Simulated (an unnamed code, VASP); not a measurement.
**Mg3Sn2N2: VASP beside the unnamed code**

Contents of INCAR:

```
SYSTEM = Mg3Sn2N2
  ALGO = Normal
  EDIFF = 1E-7
  EDIFFG = -0.08
  ENCUT = 600
  GGA = PE
  IBRION = 2
  ISIF = 3
  ISMEAR = 0
  LASPH = .TRUE.
  LCHARG = .FALSE.
  LREAL = .FALSE.
  LWAVE = .FALSE.
  NELM = 100
  NSW = 36
  PREC = Accurate
  SIGMA = 0.2
```

The input KPOINTS:

```
k-points
0
G
  4 4 3
  0 0 0
```

The input POSCAR:

```
Mg3Sn2N2
1.0
    2.8952283900     -3.6832619300      0.0000000000
    2.8952283900      3.6832619300      0.0000000000
    0.0000000000      0.0000000000      6.0744582500
Mg Sn N
3 2 2
Direct
    0.2136813700      0.2136813700      0.0000000000
    0.7863186300      0.7863186300      0.0000000000
    0.5000000000      0.5000000000      0.5000000000
    0.0000000000      0.0000000000      0.3042131600
    0.0000000000      0.0000000000      0.6957868400
    0.7100332000      0.2899668000      0.5000000000
    0.2899668000      0.7100332000      0.5000000000
```

Input for the unnamed code:

```yaml
crystal:
  lattice:
    - [2.89522839, -3.68326193, 0.0]
    - [2.89522839, 3.68326193, 0.0]
    - [0.0, 0.0, 6.07445825]
  atoms:
    - { symbol: Mg, position: [0.21368137, 0.21368137, 0.0] }
    - { symbol: Mg, position: [0.78631863, 0.78631863, 0.0] }
    - { symbol: Mg, position: [0.5, 0.5, 0.5] }
    - { symbol: Sn, position: [0.0, 0.0, 0.30421316] }
    - { symbol: Sn, position: [0.0, 0.0, 0.69578684] }
    - { symbol: "N", position: [0.7100332, 0.2899668, 0.5] }
    - { symbol: "N", position: [0.2899668, 0.7100332, 0.5] }
basis:
  ecutwfc: 420
kpoints:
  mp_grid: { grid: [4, 4, 3] }
hamiltonian:
  xc: pbe
scf:
  occupations: { method: gaussian, width: 0.2 }
  lower_state_search: "off"
output:
  forces: true
  stress: true
  eigenvalues: true
relax:
  adjacent_minimum: "off"
  f_tol: 0.08
  max_steps: 16
  cell: { stress_tol: 0.8 }
```

Alike in both runs: task relaxation of cell and atoms; functional PBE; k mesh 4 × 4 × 3; occupations gaussian, width 0.2 eV; no spin polarisation.

|  | VASP | unnamed code |
| --- | --- | --- |
| version | VASP 6.6.1 | unnamed code |
| potentials or method | VASP PAW PBE potentials, release 64 (Mg, Sn_d, N), cutoff 600 eV | scalar-relativistic, plane waves, PAW |
| valence electrons in the cell | 44 | 68 |

```csv
,VASP,unnamed code,unnamed code less VASP
"gap on the k mesh at the Fermi level, each at its own relaxed structure (eV)",none,none,-
relaxed volume (Å³/atom),24.62,24.73,+0.101
relaxed cell length with the largest relative difference (Å),4.789,4.800,+0.0104
```

A gap of «none» marks a metal or a gap that the smearing closes. VASP's potentials hold 44 valence electrons a cell and the unnamed code's 68, so a difference there can come from the potentials and not from the codes.

Noted on VASP's run: the volume moved by over 15 %.

How long it took:

|  | VASP | unnamed code |
| --- | --- | --- |
| wall time | not given | 78 s |
| run on | 1 core | 1 thread |
| processor | Intel Xeon 6975P-C (Granite Rapids) | Intel Xeon at 2.7 GHz |
| launch command | `mpirun -np 1 vasp_std > vasp.out` | `dft run input.yaml --threads 1 --pin off --max-ram 2560MiB --backend cpu --events-out ev --progress --plain --runs-dir out` |

Each run was timed once on a host shared with other jobs, which can slow it. The unnamed code's time covers its whole relaxation, of 13 steps. The unnamed code was a development build. These times show the scale of the cost.
